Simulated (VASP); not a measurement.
# Be3Se2S (P-3m1) in VASP: a series of runs

Be3Se2S is run at these levels: PBE; tasks: single point, relaxation of cell and atoms.

Everything below comes from runs of VASP 6.6.1. Logs are shortened: lines on timing, memory, paths and dates and some standing lists are left out, and cuts for length are marked.

## (1) The cell of the first run

Symmetry: P-3m1, No. 164, trigonal system. The conventional cell has a = 3.877 Å, b = 3.877 Å, c = 6.940 Å, α = 90.00°, β = 90.00°, γ = 120.00°. Be (site symmetry 3m) has 4 Se at 2.35 to 2.52 Å and 6 Be at 2.41 to 2.86 Å within 3.1 Å. Within 3.2 Å of Be (site symmetry -3m) lie 6 Be at 2.41 Å and 6 Se at 2.76 Å. Within 3.1 Å of Se (site symmetry 3m) lie 7 Be at 2.35 to 2.76 Å and 3 S at 2.90 Å. S (site symmetry -3m) has 6 Se at 2.90 Å and 8 Be at 3.41 to 3.47 Å and 6 S at 3.88 Å within 3.9 Å.

The cell was generated, and may not be a known phase.

## (2) Single point, PBE

File INCAR:

```
SYSTEM = Be3Se2S
PREC = Accurate
ENCUT = 600
EDIFF = 1E-6
ISMEAR = 0
SIGMA = 0.15
LREAL = .FALSE.
LASPH = .TRUE.
NELM = 120
ALGO = Normal
ISIF = 2
LWAVE = .FALSE.
LCHARG = .FALSE.
GGA = PE
NBANDS = 21
GGA_COMPAT = .FALSE.
```

File KPOINTS:

```
Automatic mesh
0
G
  3 3 2
  0 0 0
```

File POSCAR:

```
Be3Se2S
1.0
    3.8768730629      0.0000000000      0.0000000000
   -1.9384365315      3.3574705597      0.0000000000
    0.0000000000      0.0000000000      6.9396937665
Be Se S
3 2 1
Direct
    0.6666666667      0.3333333333      0.6287357023
    0.3333333333      0.6666666667      0.3712642977
    0.0000000000      0.0000000000      0.5000000000
    0.6666666667      0.3333333333      0.2662705741
    0.3333333333      0.6666666667      0.7337294259
    0.0000000000      0.0000000000      0.0000000000
```

Potentials or basis: VASP PAW PBE potentials, release 64 (Be, Se, S).

Started as:

```
$ cat potpaw_PBE.64/Be/POTCAR potpaw_PBE.64/Se/POTCAR potpaw_PBE.64/S/POTCAR > POTCAR
$ mpirun -np 1 vasp_std > vasp.out
```

OUTCAR:

```text
SYSTEM = Be3Se2S
   PREC = Accurate
   ENCUT = 600
   EDIFF = 1E-6
   ISMEAR = 0
   LREAL = .FALSE.
   LASPH = .TRUE.
   NELM = 120
   ISIF = 2
   GGA = PE

 ion  position               nearest neighbor table
   1  0.667  0.333  0.629-   5 2.35   5 2.35   5 2.35   4 2.52
   2  0.333  0.667  0.371-   4 2.35   4 2.35   4 2.35   5 2.52
   3  0.000  0.000  0.500-
   4  0.667  0.333  0.266-   2 2.35   2 2.35   2 2.35   1 2.52
   5  0.333  0.667  0.734-   1 2.35   1 2.35   1 2.35   2 2.52
   6  0.000  0.000  0.000-

  LATTYP: Found a hexagonal cell.
 ALAT       =     3.8768730629
 C/A-ratio  =     1.7900234684

  Lattice vectors:

 A1 = (   3.8768730629,   0.0000000000,   0.0000000000)
 A2 = (  -1.9384365315,   3.3574705597,   0.0000000000)
 A3 = (   0.0000000000,   0.0000000000,   6.9396937665)

Analysis of symmetry for initial positions (statically):
=====================================================================
 Subroutine PRICEL returns:
 Original cell was already a primitive cell.

 Routine SETGRP: Setting up the symmetry group for a
 hexagonal supercell.

 Subroutine GETGRP returns: Found 12 space group operations
 (whereof 12 operations were pure point group operations)
 out of a pool of 24 trial point group operations.

The static configuration has the point symmetry D_3d.

Analysis of symmetry for dynamics (positions and initial velocities):
=====================================================================
 Subroutine PRICEL returns:
 Original cell was already a primitive cell.

 Routine SETGRP: Setting up the symmetry group for a
 hexagonal supercell.

 Subroutine GETGRP returns: Found 12 space group operations
 (whereof 12 operations were pure point group operations)
 out of a pool of 24 trial point group operations.

The dynamic configuration has the point symmetry D_3d.

 Subroutine INISYM returns: Found 12 space group operations
 (whereof 12 operations are pure point group operations),
 and found     1 'primitive' translations

----------------------------------------------------------------------------------------

                                     Primitive cell

  volume of cell :      90.3304

  direct lattice vectors                    reciprocal lattice vectors
     3.876873063  0.000000000  0.000000000     0.257939835  0.148921633  0.000000000
    -1.938436532  3.357470560  0.000000000     0.000000000  0.297843267  0.000000000
     0.000000000  0.000000000  6.939693766     0.000000000  0.000000000  0.144098577

  length of vectors
     3.876873063  3.876873063  6.939693766     0.297843267  0.297843267  0.144098577

  position of ions in fractional coordinates (direct lattice)
     0.666666667  0.333333333  0.628735702
     0.333333333  0.666666667  0.371264298
     0.000000000  0.000000000  0.500000000
     0.666666667  0.333333333  0.266270574
     0.333333333  0.666666667  0.733729426
     0.000000000  0.000000000  0.000000000

  ion indices of the primitive-cell ions
   primitive index   ion index
                 1           1
                 2           2
                 3           3
                 4           4
                 5           5
                 6           6

----------------------------------------------------------------------------------------

 KPOINTS: Automatic mesh

Automatic generation of k-mesh.
 Grid dimensions read from file:
 generate k-points for:    3    3    2

 Generating k-lattice:

  Cartesian coordinates                     Fractional coordinates (reciprocal lattice)
     0.085979945  0.049640544  0.000000000     0.333333333  0.000000000  0.000000000
     0.000000000  0.099281089  0.000000000     0.000000000  0.333333333  0.000000000
     0.000000000  0.000000000  0.072049289     0.000000000  0.000000000  0.500000000

  Length of vectors
     0.099281089  0.099281089  0.072049289

  Shift w.r.t. Gamma in fractional coordinates (k-lattice)
     0.000000000  0.000000000  0.000000000

 Subroutine IBZKPT returns following result:
 ===========================================

 Found      6 irreducible k-points:

 Following reciprocal coordinates:
            Coordinates               Weight
  0.000000  0.000000  0.000000      1.000000
  0.333333 -0.000000  0.000000      6.000000
  0.333333  0.333333  0.000000      2.000000
  0.000000  0.000000  0.500000      1.000000
  0.333333 -0.000000  0.500000      6.000000
  0.333333  0.333333  0.500000      2.000000
   k-points           NKPTS =      6   k-points in BZ     NKDIM =      6   number of bands    NBANDS=     21
   number of dos      NEDOS =    301   number of ions     NIONS =      6
   total plane-waves  NPLWV =  57344
   dimension x,y,z NGX =    32 NGY =   32 NGZ =   56
   dimension x,y,z NGXF=    64 NGYF=   64 NGZF=  112
   ions per type =               3   2   1
   NGX,Y,Z   is equivalent  to a cutoff of  13.72, 13.72, 13.42 a.u.
   NGXF,Y,Z  is equivalent  to a cutoff of  27.44, 27.44, 26.83 a.u.
 SYSTEM =  Be3Se2S
   PREC   = accura    normal or accurate (medium, high low for compatibility)
   ISTART =      0    job   : 0-new  1-cont  2-samecut
   ICHARG =      2    charge: 1-file 2-atom 10-const
   ISPIN  =      1    spin polarized calculation?
   LNONCOLLINEAR =      F non collinear calculations
   LSORBIT =      F    spin-orbit coupling
   LASPH  =      T    aspherical Exc in radial PAW
   ENCUT  =  600.0 eV  44.10 Ry    6.64 a.u.   7.74  7.74 13.86*2*pi/ulx,y,z
   NELM   =    120;   NELMIN=  2; NELMDL= -5     # of ELM steps
   EDIFF  = 0.1E-05   stopping-criterion for ELM
   LREAL  =      F    real-space projection
   EDIFFG = 0.1E-04   stopping-criterion for IOM
   NSW    =      0    number of steps for IOM
   IBRION =     -1    ionic relax: 0-MD 1-quasi-New 2-CG
   NFREE  =      0    steps in history (QN), initial steepest desc. (CG)
   ISIF   =      2    stress and relaxation
   ISYM   =      2    0-nonsym 1-usesym 2-fastsym
   POTIM  = 0.5000    time-step for ionic-motion
   TEBEG  =    0.0;   TEEND  =   0.0 temperature during run
   PSTRESS=    0.0 pullay stress
   NELECT =      24.0000    total number of electrons
   NUPDOWN=      -1.0000    fix difference up-down
   EMIN   =  10.00;   EMAX   =-10.00  energy-range for DOS
   EFERMI =   0.00;   METHOD = LEGACY
   ISMEAR =     0;   SIGMA  =   0.15  broadening in eV -4-tet -1-fermi 0-gaus
   EFERMI_NEDOS =   21; number of points for ismear=-14 and -15
   IALGO  =     38    algorithm
   IMIX   =      4    mixing-type and parameters
     AMIX     =   0.40;   BMIX     =  1.00
     AMIX_MAG =   1.60;   BMIX_MAG =  1.00
  volume/ion in A,a.u.               =      15.06       101.60
  Fermi-wavevector in a.u.,A,eV,Ry     =   1.052448  1.988838 15.070442  1.107646
  Thomas-Fermi vector in A             =   2.187531
   LORBIT       =      0    0 simple, 1 ext, 2 COOP (PROOUT), +10 PAW based schemes
   GGA     = PE    functional components
   LHFCALC =     F    Hartree Fock is set to
   AEXX    =    0.0000 exact exchange contribution
   IVDW    =     0    specifies the selected vdW correction
   LEPSILON=     F    determine dielectric tensor
   LRPA    =     F    only Hartree local field effects (RPA)
 non-spin polarized calculation
 Gauss-broadening in eV      SIGMA  =   0.15
  energy-cutoff  :      600.00
  volume of cell :       90.33
 maximum number of plane-waves:      3064
 NGX is ok and might be reduce to    32
   NGX = 15   NGY = 15   NGZ = 27

 number of electron      23.9999999 magnetization

 Free energy of the ion-electron system (eV)
  ---------------------------------------------------
  ext. energy  EPLUGINS =         0.00000000
  ---------------------------------------------------
  free energy    TOTEN  =       -20.09129237 eV

  energy without entropy =      -20.04356527  energy(sigma->0) =      -20.06742882

 E-fermi :   5.4804     XC(G=0): -10.1023

 val. band max:        5.3921813870   @ k =   0.3333   0.3333   0.0000
 cond. band min:       5.6320319763   @ k =   0.3333   0.3333   0.0000
 fundamental gap:      0.2398505893
 Fermi energy:         5.4804330461

 k-point     1 :       0.0000    0.0000    0.0000
  band No.  band energies     occupation
      1      -9.9995      2.00000
      2      -8.8276      2.00000
      3      -6.0852      2.00000
      4      -0.5806      2.00000
      5       1.9308      2.00000
      6       2.1768      2.00000
[... 13 lines left out ...]
     20      10.9610      0.00000
     21      11.1932      0.00000

 k-point     2 :       0.3333   -0.0000    0.0000
  band No.  band energies     occupation
      1      -9.2142      2.00000
      2      -8.4536      2.00000
      3      -5.9313      2.00000
      4      -1.6363      2.00000
      5      -0.9821      2.00000
      6       0.4332      2.00000
[... 13 lines left out ...]
     20      11.3255      0.00000
     21      12.5977      0.00000

 k-point     3 :       0.3333    0.3333    0.0000
  band No.  band energies     occupation
      1      -8.4410      2.00000
      2      -8.4410      2.00000
      3      -6.1030      2.00000
      4      -1.1769      2.00000
      5      -0.9670      2.00000
      6      -0.9670      2.00000
[... 13 lines left out ...]
     20      11.4492      0.00000
     21      11.4492      0.00000

 k-point     4 :       0.0000    0.0000    0.5000
  band No.  band energies     occupation
      1      -9.6318      2.00000
      2      -9.4303      2.00000
      3      -5.5152      2.00000
      4      -1.5291      2.00000
      5       2.1329      2.00000
      6       2.1329      2.00000
[... 13 lines left out ...]
     20      11.0780      0.00000
     21      12.2585      0.00000

 k-point     5 :       0.3333   -0.0000    0.5000
  band No.  band energies     occupation
      1      -8.9961      2.00000
      2      -8.7565      2.00000
      3      -5.8310      2.00000
      4      -1.6348      2.00000
      5      -0.6771      2.00000
      6       0.4551      2.00000
[... 13 lines left out ...]
     20      11.5101      0.00000
     21      13.8686      0.00000

 k-point     6 :       0.3333    0.3333    0.5000
  band No.  band energies     occupation
      1      -8.4371      2.00000
      2      -8.4371      2.00000
      3      -6.0805      2.00000
      4      -1.8655      2.00000
      5      -1.3962      2.00000
      6      -1.3962      2.00000
[... 13 lines left out ...]
     20      11.3267      0.00000
     21      12.9312      0.00000

------------------------ aborting loop because EDIFF is reached ----------------------------------------

  FORCE on cell =-STRESS in cart. coord.  units (eV):
  Direction    XX          YY          ZZ          XY          YZ          ZX
  --------------------------------------------------------------------------------------
  -------------------------------------------------------------------------------------
  Total       -0.0446660     -0.0446660      0.0445114      0.0000000      0.0000000      0.0000000
  in kB       -0.7922333     -0.7922333      0.7894923      0.0000000      0.0000000      0.0000000
  external PRESSURE =      -0.2649915 kB  Pullay stress =       0.0000000 kB

 VOLUME and BASIS-vectors are now :
 -----------------------------------------------------------------------------
  energy-cutoff  :      600.00
  volume of cell :       90.33
      direct lattice vectors                 reciprocal lattice vectors
     3.876873063  0.000000000  0.000000000     0.257939835  0.148921633  0.000000000
    -1.938436532  3.357470560  0.000000000     0.000000000  0.297843267  0.000000000
     0.000000000  0.000000000  6.939693766     0.000000000  0.000000000  0.144098577

 POSITION                                       TOTAL-FORCE (eV/Angst)
 -----------------------------------------------------------------------------------
      1.93844      1.11916      4.36323        -0.000000      0.000000      0.000412
     -0.00000      2.23831      2.57646         0.000000     -0.000000     -0.000412
      0.00000      0.00000      3.46985        -0.000000      0.000000      0.000000
      1.93844      1.11916      1.84784        -0.000000      0.000000     -0.008006
     -0.00000      2.23831      5.09186         0.000000     -0.000000      0.008006
      0.00000      0.00000      0.00000        -0.000000      0.000000      0.000000
 -----------------------------------------------------------------------------------
    total drift:                               -0.000000     -0.000000     -0.000000

  FREE ENERGIE OF THE ION-ELECTRON SYSTEM (eV)
  ---------------------------------------------------
  free  energy   TOTEN  =       -20.0912923730 eV

  energy  without entropy=      -20.0435652688  energy(sigma->0) =      -20.06742882
```

It took 19 s on 1 thread of Intel Xeon 8481C, shared host; peak memory 0.23 GiB.

Results:

```
Free energy            : -20.0913 eV
Pressure               : 0.0 GPa
Largest force          : 0.008 eV/Å
Band gap on the k mesh : zero (bands 12 and 13 overlap by 0.26 eV)
```

Forces on the atoms (eV/Å):
```
Be   0.000  0.000  0.000
Be   0.000  0.000  0.000
Be   0.000  0.000  0.000
Se   0.000  0.000 -0.008
Se   0.000  0.000  0.008
S    0.000  0.000  0.000
```

Stress tensor (GPa, compression positive):
```
-0.08  0.00  0.00
 0.00 -0.08  0.00
 0.00  0.00  0.08
```

Caveat: the k points lie up to 0.62 Å⁻¹ apart; semilocal functionals underestimate gaps, and a narrow one can read as zero.

## (3) Single point, PBE

This run uses another cell than the first one, of 19.40 Å³/atom.

INCAR is that of step 2.

File KPOINTS:

```
Automatic mesh
0
G
  3 3 3
  0 0 0
```

File POSCAR:

```
Be3Se2S
1.0
    5.8724581587      0.0000000000      0.0000000000
   -2.9362290793      5.0856979481      0.0000000000
    0.0000000000      0.0000000000      3.8979304727
Be Se S
3 2 1
Direct
    0.5000000000      0.0000000000      0.0000000000
    0.0000000000      0.5000000000      0.0000000000
    0.5000000000      0.5000000000      0.0000000000
    0.6666666667      0.3333333333      0.3109623019
    0.3333333333      0.6666666667      0.6890376981
    0.0000000000      0.0000000000      0.5000000000
```

Potentials or basis: VASP PAW PBE potentials, release 64 (Be, Se, S).

Started as:

```
$ cat potpaw_PBE.64/Be/POTCAR potpaw_PBE.64/Se/POTCAR potpaw_PBE.64/S/POTCAR > POTCAR
$ mpirun -np 1 vasp_std > vasp.out
```

Run time: 28 s. Hardware: 1 thread of Intel Xeon 8481C, shared host; peak memory 0.25 GiB.

It converged, with:

```yaml
Free_energy: -20.7494 eV
Pressure: 0.4 GPa
Largest_force: 0.054 eV/Å
Band_gap_on_the_k_mesh: 0.39 eV (least direct gap 0.50 eV)
```

Forces in eV/Å, atoms in the order of the input:
```
Be   0.000  0.000  0.000
Be   0.000  0.000  0.000
Be   0.000  0.000  0.000
Se   0.000  0.000  0.054
Se   0.000  0.000 -0.054
S    0.000  0.000  0.000
```

Stress tensor (GPa, compression positive):
```
0.21 0.00 0.00
0.00 0.21 0.00
0.00 0.00 0.65
```

Levels at points of the mesh, in eV from the valence-band top:
```tsv
k point	band 8	band 9	band 10	band 11	band 12	band 13	band 14	band 15	band 16	band 17
(0.00, 0.00, 0.00)	-3.67	-3.28	-1.05	-1.05	-0.95	0.71	0.83	2.59	2.59	5.50
```

Caveat: the k points lie up to 0.54 Å⁻¹ apart; semilocal functionals underestimate gaps, and a narrow one can read as zero.

## (4) Relaxation of cell and atoms, PBE

This run uses another cell than the first one, of 19.51 Å³/atom.

File INCAR:

```
SYSTEM = Be3Se2S
  PREC = Accurate
  ENCUT = 600
  EDIFF = 1E-7
  ISMEAR = 0
  SIGMA = 0.15
  LREAL = .False.
  LASPH = .True.
  NELM = 120
  ALGO = Normal
  ISIF = 3
  LWAVE = .False.
  LCHARG = .False.
  GGA = PE
  IBRION = 2
  NSW = 36
  EDIFFG = -0.08
  GGA_COMPAT = .False.
  NELMIN = 4
```

File KPOINTS:

```
regular mesh
0
Gamma
  3 3 2
  0 0 0
```

File POSCAR:

```
Be3Se2S
1.0
    4.3934219200      0.0000000000      0.0000000000
   -2.1967109600      3.8048149900      0.0000000000
    0.0000000000      0.0000000000      7.0044974900
Be Se S
3 2 1
Direct
    0.6666666700      0.3333333300      0.6446337100
    0.3333333300      0.6666666700      0.3553662900
    0.0000000000      0.0000000000      0.5000000000
    0.6666666700      0.3333333300      0.2545920000
    0.3333333300      0.6666666700      0.7454080000
    0.0000000000      0.0000000000      0.0000000000
```

Started as:

```
$ cat potpaw_PBE.64/Be/POTCAR potpaw_PBE.64/Se/POTCAR potpaw_PBE.64/S/POTCAR > POTCAR
$ mpirun -np 1 vasp_std > vasp.out
```

It took 1.7 min on 1 thread of Intel Xeon 8481C, shared host; peak memory 0.27 GiB.

It converged, with:

| Item | Value |
| --- | --- |
| Free energy | -20.0842 eV |
| Relaxed volume | 14.93 Å³/atom |
| Relaxed cell | a = 3.873 Å, b = 3.873 Å, c = 6.896 Å, α = 90.00°, β = 90.00°, γ = 120.00° |
| Space group after relaxing (to 0.1 Å) | P-3m1 (No. 164) |
| Energy gained by relaxing | 266.8 meV/atom |
| Ionic steps | 6 |
| Pressure after relaxing | 0.7 GPa |
| Largest force after relaxing | 0.074 eV/Å |
| Band gap on the k mesh | zero (bands 12 and 13 overlap by 0.37 eV) |

Forces on the atoms (eV/Å):
```
Be   0.000  0.000 -0.059
Be   0.000  0.000  0.059
Be   0.000  0.000  0.000
Se   0.000  0.000 -0.074
Se   0.000  0.000  0.074
S    0.000  0.000  0.000
```

Step by step:
| step | energy change (eV) | largest force (eV/Å) | pressure (GPa) | volume (Å³) |
| --- | --- | --- | --- | --- |
| 1 | 0.0000 | 1.2680 | -12.22 | 117.09 |
| 2 | -1.4629 | 0.4174 | -3.05 | 93.60 |
| 3 | -1.5224 | 0.1531 | 0.25 | 89.45 |
| 4 | -1.5231 | 0.1191 | 0.70 | 88.94 |
| 5 | -1.5708 | 0.0588 | 0.62 | 89.22 |
| 6 | -1.6007 | 0.0743 | 0.73 | 89.60 |

Final structure:
```cif
data_structure
_symmetry_space_group_name_H-M 'P 1'
_symmetry_Int_Tables_number 1
_cell_length_a 3.8735
_cell_length_b 3.8735
_cell_length_c 6.8957
_cell_angle_alpha 90.000
_cell_angle_beta 90.000
_cell_angle_gamma 120.000
_cell_volume 89.60
loop_
_atom_site_label
_atom_site_type_symbol
_atom_site_fract_x
_atom_site_fract_y
_atom_site_fract_z
_atom_site_occupancy
Be1 Be 0.66667 0.33333 0.64143 1
Be2 Be 0.33333 0.66667 0.35857 1
Be3 Be 0.00000 0.00000 0.50000 1
Se1 Se 0.66667 0.33333 0.26846 1
Se2 Se 0.33333 0.66667 0.73154 1
S1 S 0.00000 0.00000 0.00000 1
```

Levels at points of the mesh, in eV from the Fermi level:
```
           k point  band 10  band 11  band 12  band 13  band 14  band 15
(0.00, 0.00, 0.00)    -0.65    -0.52    -0.52     0.63     0.63     1.40
(0.00, 0.00, 0.50)    -1.47    -0.82    -0.82     0.34     0.34     0.48
```

Caveat: the k points lie up to 0.62 Å⁻¹ apart in the final cell; the volume moved by over 15 % at a fixed basis, so the end points are rough; semilocal functionals underestimate gaps, and a narrow one can read as zero; the relaxation stopped at a loose force limit of 0.08 eV/Å, so its end isn't a converged minimum.

## (5) The runs side by side

```tsv
task	cell	k mesh	gap on the mesh (eV)	pressure (GPa)	largest force (eV/Å)
single point	a = 3.877, b = 3.877, c = 6.940 Å, angles 90.0, 90.0, 120.0°, 6 atoms, atomic positions A	3 × 3 × 2	none	0.0	0.01
single point	a = 5.872, b = 5.872, c = 3.898 Å, angles 90.0, 90.0, 120.0°, 6 atoms, atomic positions B	3 × 3 × 3	0.39	0.4	0.05
relaxation of cell and atoms	relaxed from a = 4.393, b = 4.393, c = 7.004 Å, angles 90.0, 90.0, 120.0°, 6 atoms, atomic positions C	3 × 3 × 2	none	0.7	0.07
```

Alike in all rows: level PBE; potentials or basis VASP PAW PBE potentials, release 64 (Be, Se, S); no spin polarisation; cutoff (eV) 600; smearing gaussian 0.15 eV.

Caveats: all runs use coarse meshes; semilocal functionals underestimate gaps, and a narrow one can read as zero; the volume moved by over 15 % at a fixed basis, so the end points are rough (at least some runs); the relaxation stopped at a loose force limit of 0.08 eV/Å, so its end isn't a converged minimum (at least some runs).

Total energies depend on the potentials used, so only differences within one code and one set of settings carry meaning.

The gap in the log of VASP goes by the Fermi energy; the results here count the filled bands.